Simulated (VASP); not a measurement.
# CuNiAu (P3m1) in VASP: further runs

CuNiAu is run at these levels: PBE, RPBE; tasks: single point.

Everything below comes from runs of VASP 6.6.1. Logs are shortened: lines on timing, memory, paths and dates and some standing lists are left out, and cuts for length are marked.

## 1. The cell of the first run

Symmetry: P3m1, No. 156, trigonal system. The conventional cell has a = 2.746 Å, b = 2.746 Å, c = 6.341 Å, α = 90.00°, β = 90.00°, γ = 120.00°. Within 3.3 Å of Cu (site symmetry 3m) lie 3 Ni at 2.48 Å and 3 Au at 2.74 Å and 6 Cu at 2.75 Å. Within 3.3 Å of Ni (site symmetry 3m) lie 3 Cu at 2.48 Å and 3 Au at 2.71 Å and 6 Ni at 2.75 Å. Within 3.6 Å of Au (site symmetry 3m) lie 3 Ni at 2.71 Å and 3 Cu at 2.74 Å and 6 Au at 2.75 Å.

## 2. Single point, PBE

The input, INCAR:

```
ALGO = Normal ; EDIFF = 1E-6
ENCUT = 600 ; GGA = PE
GGA_COMPAT = False ; ISIF = 2
ISMEAR = 0 ; LASPH = True
LCHARG = True ; LELF = True
LREAL = False ; LVHAR = True
LWAVE = False ; NBANDS = 23
NELM = 120 ; PREC = Accurate
SIGMA = 0.1
```

The input, KPOINTS:

```
k-points
0
Gamma
  6 6 2
```

The input, POSCAR:

```
CuNiAu
1.0
    2.7458229106      0.0000000000      0.0000000000
   -1.3729114553      2.3779523948      0.0000000000
    0.0000000000      0.0000000000      6.3409791168
Cu Ni Au
1 1 1
Direct
    0.0000000000      0.0000000000      0.3509230000
    0.6666666667      0.3333333333      0.6512210000
    0.3333333333      0.6666666667      0.9978560000
```

Potentials or basis: VASP PAW PBE potentials, release 64 (Cu, Ni, Au).

Run with:

```bash
> cat potpaw_PBE.64/Cu/POTCAR potpaw_PBE.64/Ni/POTCAR potpaw_PBE.64/Au/POTCAR > POTCAR
> mpirun -np 1 vasp_std > vasp.out
```

OUTCAR:

```text
EDIFF = 1E-6
   ENCUT = 600
   GGA = PE
   ISIF = 2
   ISMEAR = 0
   LASPH = True
   LREAL = False
   NELM = 120
   PREC = Accurate

 ion  position               nearest neighbor table
   1  0.000  0.000  0.351-   2 2.48   2 2.48   2 2.48   3 2.74   3 2.74   3 2.74
   2  0.667  0.333  0.651-   1 2.48   1 2.48   1 2.48   3 2.71   3 2.71   3 2.71
   3  0.333  0.667  0.998-   2 2.71   2 2.71   2 2.71   1 2.74   1 2.74   1 2.74

  LATTYP: Found a hexagonal cell.
 ALAT       =     2.7458229106
 C/A-ratio  =     2.3093183076

  Lattice vectors:

 A1 = (   2.7458229106,   0.0000000000,   0.0000000000)
 A2 = (  -1.3729114553,   2.3779523948,   0.0000000000)
 A3 = (   0.0000000000,   0.0000000000,   6.3409791168)

Analysis of symmetry for initial positions (statically):
=====================================================================
 Subroutine PRICEL returns:
 Original cell was already a primitive cell.

 Routine SETGRP: Setting up the symmetry group for a
 hexagonal supercell.

 Subroutine GETGRP returns: Found  6 space group operations
 (whereof  6 operations were pure point group operations)
 out of a pool of 24 trial point group operations.

The static configuration has the point symmetry C_3v.

Analysis of symmetry for dynamics (positions and initial velocities):
=====================================================================
 Subroutine PRICEL returns:
 Original cell was already a primitive cell.

 Routine SETGRP: Setting up the symmetry group for a
 hexagonal supercell.

 Subroutine GETGRP returns: Found  6 space group operations
 (whereof  6 operations were pure point group operations)
 out of a pool of 24 trial point group operations.

The dynamic configuration has the point symmetry C_3v.

 Subroutine INISYM returns: Found  6 space group operations
 (whereof  6 operations are pure point group operations),
 and found     1 'primitive' translations

----------------------------------------------------------------------------------------

                                     Primitive cell

  volume of cell :      41.4030

  direct lattice vectors                    reciprocal lattice vectors
     2.745822911  0.000000000  0.000000000     0.364189546  0.210264933  0.000000000
    -1.372911455  2.377952395  0.000000000     0.000000000  0.420529865  0.000000000
     0.000000000  0.000000000  6.340979117     0.000000000  0.000000000  0.157704352

  length of vectors
     2.745822911  2.745822911  6.340979117     0.420529865  0.420529865  0.157704352

  position of ions in fractional coordinates (direct lattice)
     0.000000000  0.000000000  0.350923000
     0.666666667  0.333333333  0.651221000
     0.333333333  0.666666667  0.997856000

  ion indices of the primitive-cell ions
   primitive index   ion index
                 1           1
                 2           2
                 3           3

----------------------------------------------------------------------------------------

 KPOINTS: k-points

Automatic generation of k-mesh.
 Grid dimensions read from file:
 generate k-points for:    6    6    2

 Generating k-lattice:

  Cartesian coordinates                     Fractional coordinates (reciprocal lattice)
     0.060698258  0.035044155  0.000000000     0.166666667  0.000000000  0.000000000
     0.000000000  0.070088311  0.000000000     0.000000000  0.166666667  0.000000000
     0.000000000  0.000000000  0.078852176     0.000000000  0.000000000  0.500000000

  Length of vectors
     0.070088311  0.070088311  0.078852176

  Shift w.r.t. Gamma in fractional coordinates (k-lattice)
     0.000000000  0.000000000  0.000000000

 Subroutine IBZKPT returns following result:
 ===========================================

 Found     14 irreducible k-points:

 Following reciprocal coordinates:
            Coordinates               Weight
  0.000000  0.000000  0.000000      1.000000
  0.166667  0.000000  0.000000      6.000000
  0.333333  0.000000  0.000000      6.000000
  0.500000 -0.000000  0.000000      3.000000
  0.166667  0.166667  0.000000      6.000000
  0.333333  0.166667  0.000000     12.000000
  0.333333  0.333333  0.000000      2.000000
  0.000000  0.000000  0.500000      1.000000
  0.166667  0.000000  0.500000      6.000000
  0.333333  0.000000  0.500000      6.000000
  0.500000 -0.000000  0.500000      3.000000
  0.166667  0.166667  0.500000      6.000000
  0.333333  0.166667  0.500000     12.000000
  0.333333  0.333333  0.500000      2.000000
   k-points           NKPTS =     14   k-points in BZ     NKDIM =     14   number of bands    NBANDS=     23
   number of dos      NEDOS =    301   number of ions     NIONS =      3
   total plane-waves  NPLWV =  31104
   dimension x,y,z NGX =    24 NGY =   24 NGZ =   54
   dimension x,y,z NGXF=    48 NGYF=   48 NGZF=  108
   ions per type =               1   1   1
   NGX,Y,Z   is equivalent  to a cutoff of  14.53, 14.53, 14.16 a.u.
   NGXF,Y,Z  is equivalent  to a cutoff of  29.06, 29.06, 28.32 a.u.
 SYSTEM =  unknown system
   PREC   = accura    normal or accurate (medium, high low for compatibility)
   ISTART =      0    job   : 0-new  1-cont  2-samecut
   ICHARG =      2    charge: 1-file 2-atom 10-const
   ISPIN  =      1    spin polarized calculation?
   LNONCOLLINEAR =      F non collinear calculations
   LSORBIT =      F    spin-orbit coupling
   LASPH  =      T    aspherical Exc in radial PAW
   ENCUT  =  600.0 eV  44.10 Ry    6.64 a.u.   5.48  5.48 12.66*2*pi/ulx,y,z
   NELM   =    120;   NELMIN=  2; NELMDL= -5     # of ELM steps
   EDIFF  = 0.1E-05   stopping-criterion for ELM
   LREAL  =      F    real-space projection
   EDIFFG = 0.1E-04   stopping-criterion for IOM
   NSW    =      0    number of steps for IOM
   IBRION =     -1    ionic relax: 0-MD 1-quasi-New 2-CG
   NFREE  =      0    steps in history (QN), initial steepest desc. (CG)
   ISIF   =      2    stress and relaxation
   ISYM   =      2    0-nonsym 1-usesym 2-fastsym
   POTIM  = 0.5000    time-step for ionic-motion
   TEBEG  =    0.0;   TEEND  =   0.0 temperature during run
   PSTRESS=    0.0 pullay stress
   NELECT =      32.0000    total number of electrons
   NUPDOWN=      -1.0000    fix difference up-down
   EMIN   =  10.00;   EMAX   =-10.00  energy-range for DOS
   EFERMI =   0.00;   METHOD = LEGACY
   ISMEAR =     0;   SIGMA  =   0.10  broadening in eV -4-tet -1-fermi 0-gaus
   EFERMI_NEDOS =   21; number of points for ismear=-14 and -15
   IALGO  =     38    algorithm
   IMIX   =      4    mixing-type and parameters
     AMIX     =   0.40;   BMIX     =  1.00
     AMIX_MAG =   1.60;   BMIX_MAG =  1.00
  volume/ion in A,a.u.               =      13.80        93.13
  Fermi-wavevector in a.u.,A,eV,Ry     =   1.502384  2.839093 30.710477  2.257156
  Thomas-Fermi vector in A             =   2.613631
   LORBIT       =      0    0 simple, 1 ext, 2 COOP (PROOUT), +10 PAW based schemes
   GGA     = PE    functional components
   LHFCALC =     F    Hartree Fock is set to
   AEXX    =    0.0000 exact exchange contribution
   IVDW    =     0    specifies the selected vdW correction
   LEPSILON=     F    determine dielectric tensor
   LRPA    =     F    only Hartree local field effects (RPA)
 non-spin polarized calculation
 Gauss-broadening in eV      SIGMA  =   0.10
  energy-cutoff  :      600.00
  volume of cell :       41.40
 maximum number of plane-waves:      1417
 NGX is ok and might be reduce to    24
   NGX = 11   NGY = 11   NGZ = 25

 number of electron      32.0000001 magnetization

 Free energy of the ion-electron system (eV)
  ---------------------------------------------------
  ext. energy  EPLUGINS =         0.00000000
  ---------------------------------------------------
  free energy    TOTEN  =       -12.08293012 eV

  energy without entropy =      -12.07621075  energy(sigma->0) =      -12.07957043

 E-fermi :   8.4557     XC(G=0): -12.6157

 val. band max:        8.4384613683   @ k =   0.1667   0.0000   0.0000
 cond. band min:       8.6827716545   @ k =   0.3333   0.1667   0.5000
 fundamental gap:      0.2443102861
 Fermi energy:         8.4556931961

 k-point     1 :       0.0000    0.0000    0.0000
  band No.  band energies     occupation
      1      -1.3176      2.00000
      2       1.1232      2.00000
      3       3.2944      2.00000
      4       3.2944      2.00000
      5       3.5925      2.00000
      6       4.6767      2.00000
[... 15 lines left out ...]
     22      27.7056      0.00000
     23      27.7071      0.00000

 k-point     2 :       0.1667    0.0000    0.0000
  band No.  band energies     occupation
      1      -0.3876      2.00000
      2       1.7366      2.00000
      3       2.9506      2.00000
      4       3.2698      2.00000
      5       3.9519      2.00000
      6       4.6194      2.00000
[... 15 lines left out ...]
     22      23.9812      0.00000
     23      24.3364      0.00000

 k-point     3 :       0.3333    0.0000    0.0000
  band No.  band energies     occupation
      1       0.9214      2.00000
      2       2.2616      2.00000
      3       2.5974      2.00000
      4       4.0279      2.00000
      5       4.6282      2.00000
      6       4.8600      2.00000
[... 15 lines left out ...]
     22      20.1916      0.00000
     23      20.8285      0.00000
[... 235 lines left out ...]
 k-point    13 :       0.3333    0.1667    0.5000
  band No.  band energies     occupation
      1       1.6029      2.00000
      2       2.1253      2.00000
      3       3.4028      2.00000
      4       3.8864      2.00000
      5       4.0405      2.00000
      6       4.9582      2.00000
[... 15 lines left out ...]
     22      17.5906      0.00000
     23      18.1955      0.00000

 k-point    14 :       0.3333    0.3333    0.5000
  band No.  band energies     occupation
      1       2.7317      2.00000
      2       2.7707      2.00000
      3       3.0527      2.00000
      4       3.0886      2.00000
      5       3.6598      2.00000
      6       5.1865      2.00000
[... 15 lines left out ...]
     22      19.4980      0.00000
     23      19.9943      0.00000

------------------------ aborting loop because EDIFF is reached ----------------------------------------

  FORCE on cell =-STRESS in cart. coord.  units (eV):
  Direction    XX          YY          ZZ          XY          YZ          ZX
  --------------------------------------------------------------------------------------
  -------------------------------------------------------------------------------------
  Total       -0.0371275     -0.0371275      0.6026904      0.0000000      0.0000000      0.0000000
  in kB       -1.4367284     -1.4367284     23.3223806      0.0000000      0.0000000      0.0000000
  external PRESSURE =       6.8163079 kB  Pullay stress =       0.0000000 kB

 VOLUME and BASIS-vectors are now :
 -----------------------------------------------------------------------------
  energy-cutoff  :      600.00
  volume of cell :       41.40
      direct lattice vectors                 reciprocal lattice vectors
     2.745822911  0.000000000  0.000000000     0.364189546  0.210264933  0.000000000
    -1.372911455  2.377952395  0.000000000     0.000000000  0.420529865  0.000000000
     0.000000000  0.000000000  6.340979117     0.000000000  0.000000000  0.157704352

 POSITION                                       TOTAL-FORCE (eV/Angst)
 -----------------------------------------------------------------------------------
      0.00000      0.00000      2.22520        -0.000000     -0.000000      0.033523
      1.37291      0.79265      4.12938         0.000000      0.000000      0.028170
     -0.00000      1.58530      6.32738         0.000000      0.000000     -0.061693
 -----------------------------------------------------------------------------------
    total drift:                               -0.000000     -0.000000      0.000190

  FREE ENERGIE OF THE ION-ELECTRON SYSTEM (eV)
  ---------------------------------------------------
  free  energy   TOTEN  =       -12.0829301189 eV

  energy  without entropy=      -12.0762107508  energy(sigma->0) =      -12.07957043
```

It took 35 s on 1 thread of Intel Xeon 8259CL, shared host; peak memory 0.19 GiB.

What came out:

| Property | Result |
| --- | --- |
| Free energy | -12.0829 eV |
| Pressure | 0.7 GPa |
| Largest force | 0.062 eV/Å |
| Band gap on the k mesh | zero (band 16 reaches 11.62 eV, above the bottom of band 17 at 7.97 eV) |

Forces on the atoms (eV/Å):
```
Cu   0.000  0.000  0.034
Ni   0.000  0.000  0.028
Au   0.000  0.000 -0.062
```

Caveat: the k points lie up to 0.50 Å⁻¹ apart; spin-orbit coupling is left out, which moves the levels of the heavy elements.

[end of part 1 of 2]
